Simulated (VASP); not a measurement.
# K2Sm (P6/mmm) in VASP: relaxation of cell and atoms with PBE

Aim: the relaxation of cell and atoms of K2Sm with PBE.

Program: VASP 6.6.1. These are calculated values, not measurements. Logs are shortened: lines on timing, memory, paths and dates and some standing lists are left out, and cuts for length are marked.

**1. The cell of the first run**

It takes space group P6/mmm (No. 191, hexagonal). Conventional cell: a = 6.873 Å, b = 6.873 Å, c = 3.687 Å, α = 90.00°, β = 90.00°, γ = 120.00°. K (site symmetry -6m2) has 5 K at 3.69 to 3.97 Å and 6 Sm at 4.38 Å within 4.8 Å. Sm (site symmetry 6/mmm) has 2 Sm at 3.69 Å and 12 K at 4.38 Å within 4.8 Å.

The cell was generated, and may not be a known phase.

**2. Relaxation of cell and atoms, PBE**

The input, INCAR:

```
SYSTEM = K2Sm
PREC = Accurate
ENCUT = 500
EDIFF = 1E-7
ISMEAR = 0
SIGMA = 0.1
LREAL = .False.
LASPH = .True.
NELM = 200
ALGO = Normal
ISIF = 3
LWAVE = .False.
LCHARG = .False.
GGA = PE
IBRION = 2
NSW = 100
EDIFFG = -0.01
GGA_COMPAT = .False.
NELMIN = 4
LMAXMIX = 6
```

The input, KPOINTS:

```
Automatic mesh
0
Gamma
  12 12 12
  0 0 0
```

The input, POSCAR:

```
K2Sm
1.0
    6.8725208139      0.0000000000      0.0000000000
   -3.4362604070      5.9517776129      0.0000000000
    0.0000000000      0.0000000000      3.6865666874
K Sm
2 1
Direct
    0.3333333333      0.6666666667      0.5000000000
    0.6666666667      0.3333333333      0.5000000000
    0.0000000000      0.0000000000      0.0000000000
```

Potentials or basis: VASP PAW PBE potentials, release 64 (K_sv, Sm_3), 4f in core.

Started as:

```console
$ cat potpaw_PBE.64/K_sv/POTCAR potpaw_PBE.64/Sm_3/POTCAR > POTCAR
$ mpirun -np 1 vasp_std > vasp.out
```

OUTCAR:

```text
SYSTEM = K2Sm
   PREC = Accurate
   ENCUT = 500
   EDIFF = 1E-7
   ISMEAR = 0
   LREAL = .False.
   LASPH = .True.
   NELM = 200
   ISIF = 3
   GGA = PE
   IBRION = 2
   NSW = 100
   EDIFFG = -0.01
   NELMIN = 4

 ion  position               nearest neighbor table
   1  0.333  0.667  0.500-
   2  0.667  0.333  0.500-
   3  0.000  0.000  0.000-

  LATTYP: Found a hexagonal cell.
 ALAT       =     6.8725208139
 C/A-ratio  =     0.5364213201

  Lattice vectors:

 A1 = (   6.8725208139,   0.0000000000,   0.0000000000)
 A2 = (  -3.4362604070,   5.9517776129,   0.0000000000)
 A3 = (   0.0000000000,   0.0000000000,   3.6865666874)

Analysis of symmetry for initial positions (statically):
=====================================================================
 Subroutine PRICEL returns:
 Original cell was already a primitive cell.

 Routine SETGRP: Setting up the symmetry group for a
 hexagonal supercell.

 Subroutine GETGRP returns: Found 24 space group operations
 (whereof 24 operations were pure point group operations)
 out of a pool of 24 trial point group operations.

The static configuration has the point symmetry D_6h.

Analysis of symmetry for dynamics (positions and initial velocities):
=====================================================================
 Subroutine PRICEL returns:
 Original cell was already a primitive cell.

 Routine SETGRP: Setting up the symmetry group for a
 hexagonal supercell.

 Subroutine GETGRP returns: Found 24 space group operations
 (whereof 24 operations were pure point group operations)
 out of a pool of 24 trial point group operations.

The dynamic configuration has the point symmetry D_6h.

 Subroutine INISYM returns: Found 24 space group operations
 (whereof 24 operations are pure point group operations),
 and found     1 'primitive' translations

----------------------------------------------------------------------------------------

                                     Primitive cell

  volume of cell :     150.7943

  direct lattice vectors                    reciprocal lattice vectors
     6.872520814  0.000000000  0.000000000     0.145507017  0.084008515  0.000000000
    -3.436260407  5.951777613  0.000000000     0.000000000  0.168017030  0.000000000
     0.000000000  0.000000000  3.686566687     0.000000000  0.000000000  0.271255096

  length of vectors
[... 92 lines left out ...]
   POTIM  = 0.5000    time-step for ionic-motion
   TEBEG  =    0.0;   TEEND  =   0.0 temperature during run
   PSTRESS=    0.0 pullay stress
   NELECT =      29.0000    total number of electrons
   NUPDOWN=      -1.0000    fix difference up-down
   EMIN   =  10.00;   EMAX   =-10.00  energy-range for DOS
   EFERMI =   0.00;   METHOD = LEGACY
   ISMEAR =     0;   SIGMA  =   0.10  broadening in eV -4-tet -1-fermi 0-gaus
   EFERMI_NEDOS =   21; number of points for ismear=-14 and -15
   IALGO  =     38    algorithm
   IMIX   =      4    mixing-type and parameters
     AMIX     =   0.40;   BMIX     =  1.00
     AMIX_MAG =   1.60;   BMIX_MAG =  1.00
  volume/ion in A,a.u.               =      50.26       339.20
  Fermi-wavevector in a.u.,A,eV,Ry     =   0.944958  1.785712 12.149265  0.892946
  Thomas-Fermi vector in A             =   2.072813
   LORBIT       =      0    0 simple, 1 ext, 2 COOP (PROOUT), +10 PAW based schemes
   GGA     = PE    functional components
   LHFCALC =     F    Hartree Fock is set to
   AEXX    =    0.0000 exact exchange contribution
   IVDW    =     0    specifies the selected vdW correction
   LEPSILON=     F    determine dielectric tensor
   LRPA    =     F    only Hartree local field effects (RPA)
 conjugate gradient relaxation of ions
 non-spin polarized calculation
 Gauss-broadening in eV      SIGMA  =   0.10
  energy-cutoff  :      500.00
  volume of cell :      150.79
 maximum number of plane-waves:      3870
   NGX = 25   NGY = 25   NGZ = 13

--------------------------------------- Ionic step        1  -------------------------------------------

 number of electron      29.0000000 magnetization

 Free energy of the ion-electron system (eV)
  ---------------------------------------------------
  ext. energy  EPLUGINS =         0.00000000
  ---------------------------------------------------
  free energy    TOTEN  =        -5.16108851 eV

  energy without entropy =       -5.13487694  energy(sigma->0) =       -5.14798272

------------------------ aborting loop because EDIFF is reached ----------------------------------------

  FORCE on cell =-STRESS in cart. coord.  units (eV):
  Direction    XX          YY          ZZ          XY          YZ          ZX
  --------------------------------------------------------------------------------------
  -------------------------------------------------------------------------------------
  Total        0.1488648      0.1488648      0.2467687     -0.0000000     -0.0000000     -0.0000000
  in kB        1.5816768      1.5816768      2.6218978     -0.0000000     -0.0000000     -0.0000000
  external PRESSURE =       1.9284171 kB  Pullay stress =       0.0000000 kB
[... 61 lines left out ...]
--------------------------------------- Ionic step        3  -------------------------------------------

 number of electron      29.0000001 magnetization

 Free energy of the ion-electron system (eV)
  ---------------------------------------------------
  ext. energy  EPLUGINS =         0.00000000
  ---------------------------------------------------
  free energy    TOTEN  =        -5.16294697 eV

  energy without entropy =       -5.13635172  energy(sigma->0) =       -5.14964935

 E-fermi :   0.6992     XC(G=0):  -7.1252

 val. band max:        0.6949669667   @ k =   0.5000  -0.0000   0.4167
 cond. band min:       0.7004006347   @ k =   0.2500   0.1667   0.2500
 fundamental gap:      0.0054336680
 Fermi energy:         0.6991925184

 k-point     1 :       0.0000    0.0000    0.0000
  band No.  band energies     occupation
      1     -41.5797      2.00000
      2     -30.7102      2.00000
      3     -30.6931      2.00000
      4     -20.9857      2.00000
      5     -20.9857      2.00000
      6     -20.5700      2.00000
[... 481 lines left out ...]
      5     -20.9833      2.00000
      6     -20.5936      2.00000
[... 10 lines left out ...]
     17       1.2168      0.00000
     18       1.6075      0.00000

 [... further k-points ...]

------------------------ aborting loop because EDIFF is reached ----------------------------------------

  FORCE on cell =-STRESS in cart. coord.  units (eV):
  Direction    XX          YY          ZZ          XY          YZ          ZX
  --------------------------------------------------------------------------------------
  -------------------------------------------------------------------------------------
  Total       -0.0138668     -0.0138668      0.0004137      0.0000000     -0.0000000     -0.0000000
  in kB       -0.1443957     -0.1443957      0.0043081      0.0000000     -0.0000000     -0.0000000
  external PRESSURE =      -0.0948278 kB  Pullay stress =       0.0000000 kB
[... 18 lines left out ...]
  FREE ENERGIE OF THE ION-ELECTRON SYSTEM (eV)
  ---------------------------------------------------
  free  energy   TOTEN  =        -5.1629469733 eV

  energy  without entropy=       -5.1363517189  energy(sigma->0) =       -5.14964935

 reached required accuracy - stopping structural energy minimisation
```

It took 7.2 min on 1 thread of Intel Xeon 6975P-C (Granite Rapids), shared host; peak memory 0.52 GiB.

Results:

```
Free energy                           : -5.1629 eV
Relaxed volume                        : 51.29 Å³/atom
Relaxed cell                          : a = 6.911 Å, b = 6.911 Å, c = 3.720 Å, α = 90.00°, β = 90.00°, γ = 120.00°
Space group after relaxing (to 0.1 Å) : P6/mmm (No. 191)
Energy gained by relaxing             : 0.6 meV/atom
Ionic steps                           : 3
Pressure after relaxing               : 0.0 GPa
Band gap on the k mesh                : zero (an odd number of electrons rules out a gap without spin polarisation)
```

Step by step:
| step | energy change (eV) | largest force (eV/Å) | pressure (GPa) | volume (Å³) |
| --- | --- | --- | --- | --- |
| 1 | 0.0000 | 0.0000 | 0.19 | 150.79 |
| 2 | -0.0013 | 0.0000 | 0.10 | 152.12 |
| 3 | -0.0019 | 0.0000 | -0.01 | 153.86 |

Final structure:
```
CELL_PARAMETERS angstrom
6.91050 0.00000 0.00000
-3.45525 5.98467 0.00000
0.00000 0.00000 3.72034
ATOMIC_POSITIONS crystal
K 0.33333 0.66667 0.50000
K 0.66667 0.33333 0.50000
Sm 0.00000 0.00000 0.00000
```

Caveat: spin-orbit coupling is left out, which moves the levels of the heavy elements; the 4f electrons are frozen in the core, so they carry no moment and show no levels. Spin polarisation is off, so any magnetic state and its effect on volume and gap are missing.
